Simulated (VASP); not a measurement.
## Hf4Si4HO16 (a cell with a defect): single point with PBE

The system is Hf4Si4HO16 (a cell with a defect).

```
Hf Si O H
1.0
     6.64653    0.00000    0.00000
     0.00000    6.64653    0.00000
     0.00000    0.00000    6.01473
Hf Si O H
4 4 16 1
Cartesian
  -0.0321 0.0351 -0.0031
  3.4126 3.2376 3.0040
  0.0757 3.3684 1.5061
  3.2811 -0.0722 4.5024
  0.0720 3.3837 4.5154
  3.2660 -0.0680 1.4932
  -0.0058 0.0089 3.0043
  3.3789 3.2714 -0.0032
  0.0342 5.4332 1.9394
  3.3886 2.0270 4.9547
  1.3124 3.3470 3.4642
  4.5650 -0.0043 0.5132
  2.0586 -0.0647 0.4034
  5.4715 3.5794 3.4854
  0.0198 1.2835 1.9831
  3.3780 4.5399 4.9976
  2.1105 3.2733 1.0111
  5.3664 -0.0162 4.0260
  0.0675 4.5911 5.6054
  3.0690 1.1789 2.5231
  0.0094 2.0848 5.4955
  3.3042 5.3382 2.5444
  1.2165 -0.0323 4.0690
  4.6233 3.2604 1.0536
  4.8792 1.7696 3.0042
```

```
Program             : VASP 6.6.1
Task                : single point
Functional          : PBE
Potentials or basis : VASP PAW PBE potentials, release 64 (Hf_pv, Si, O, H)
Cutoff              : 520 eV
k mesh              : 1 × 1 × 1
Occupations         : fermi-dirac, width 0.01 eV
Spin                : collinear spin
Starting moments    : [0.0, 0.03, 0.0, 0.0, 0.0, 0.0, 0.0, 0.0, 0.0, 0.01, 0.0, 0.0, 0.01, 0.1, 0.02, 0.0, 0.0, 0.02, 0.01, 0.1, 0.0, 0.0, 0.0, 0.01, 0.54] μB
Fixed moment        : 1 μB
```

```yaml
Pressure: 0.1 GPa
Largest_force: 0.189 eV/Å
Net_moment: 1.00 μB per cell
Site_moments: Hf +0.00, +0.07, -0.00 (each value once); Si +0.00, -0.00 (each value once); O +0.00, +0.01, -0.00, +0.10, +0.02 (each value once); H +0.30 μB
Valence_electrons_inside_the_program's_atomic_spheres: Hf 8.13, 8.14 (each value once); Si 1.67; O 5.18, 5.16, 5.15, 5.17 (each value once); H 0.45
```

Forces in eV/Å, atoms in the order of the input:
```
Hf   0.017 -0.015  0.000
Hf  -0.014  0.013  0.002
Hf   0.018  0.018 -0.003
Hf  -0.017 -0.016  0.004
Si   0.015  0.002  0.009
Si  -0.003 -0.016 -0.009
Si   0.003 -0.002  0.001
Si   0.001 -0.003  0.001
O    0.000 -0.143 -0.123
O   -0.005 -0.126 -0.123
O    0.122 -0.010 -0.115
O    0.148  0.006 -0.105
O   -0.125  0.009 -0.126
O   -0.132 -0.029 -0.114
O   -0.002  0.139 -0.111
O   -0.008  0.155 -0.107
O   -0.154  0.008  0.106
O   -0.139  0.002  0.110
O   -0.009  0.125  0.126
O    0.030  0.131  0.114
O   -0.007 -0.149  0.105
O    0.009 -0.123  0.115
O    0.144  0.001  0.122
O    0.126  0.007  0.124
H   -0.016  0.017  0.000
```

Stress tensor (GPa, compression positive):
```
-2.37  1.10  0.71
 1.10 -2.37  0.71
 0.71  0.71  5.06
```

Wall time 58 s on 1 thread of Intel Xeon 8481C, on a shared host, peak memory 0.43 GiB.

Caveat: the k points lie up to 1.04 Å⁻¹ apart, too coarse for converged energies, forces and pressures; the total moment is fixed, so each spin has its own Fermi level and the state may be an excited one.
